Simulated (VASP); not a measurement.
Wanted: the native input for a VASP 6.6.1 run.

```yaml
Task: single point
Functional: PBE
Dispersion: D3(BJ)
Potentials_or_basis: VASP PAW PBE potentials, release 64 (Si, O)
Cutoff: 520 eV
k_mesh: 7 × 7 × 1
Occupations: gaussian, width 0.05 eV
Spin: collinear spin, ferromagnetic start
Starting_moments: "[0.0, 0.0, 0.0, 0.0, 2.0] μB"
Dipole_correction: yes
Further_INCAR_settings: ALGO = Normal; EDIFF = 1e-06; NBANDS = 23; NELMDL = -8
```

The structure of Si4O lies in POSCAR:

```
Si4O
1.0
    3.8333442603      0.0000000000      0.0000000000
    0.0000000000      3.8333442603      0.0000000000
    0.0000000000      0.0000000000     21.2034818054
Si O
4 1
Direct
    0.0000000000      0.5000000000      0.1886482624
    0.0000000000      0.0000000000      0.2525666261
    0.5000000000      0.0000000000      0.3191936744
    0.5000000000      0.5000000000      0.3821769405
    0.5000000000      0.7500000000      0.5142307242
```

These files were run (other wordings do the same):

INCAR

```
SYSTEM = Si4O
ALGO = Normal ; DIPOL = 0.5 0.5 0.331
EDIFF = 1E-6 ; ENCUT = 520
GGA = PE ; GGA_COMPAT = .False.
IDIPOL = 3 ; ISIF = 2
ISMEAR = 0 ; ISPIN = 2
IVDW = 12 ; LASPH = .True.
LCHARG = .False. ; LDIPOL = .True.
LORBIT = 11 ; LREAL = .False.
LWAVE = .False. ; MAGMOM = 0 0 0 0 2
NBANDS = 23 ; NELM = 200
NELMDL = -8 ; PREC = Accurate
SIGMA = 0.05
```

KPOINTS

```
k-points
0
Gamma
  7 7 1
  0 0 0
```

Potentials or basis: VASP PAW PBE potentials, release 64 (Si, O).

Launch:

```console
$ cat potpaw_PBE.64/Si/POTCAR potpaw_PBE.64/O/POTCAR > POTCAR
$ mpirun -np 1 vasp_std > vasp.out
```

It gave:

* Largest force: 0.985 eV/Å
* Net moment: 1.88 μB per cell
* Site moments: Si -0.01, +0.00, +0.01, +0.05; O +1.40 μB
* Valence electrons inside the program's atomic spheres: Si 1.58, 1.67, 1.55 (each value once); O 4.58
* Dispersion energy per atom: -0.196 eV

Run time: 12 min on 1 thread of Oxide Virtual Turin-like Processor, on a shared host, peak memory 0.55 GiB.
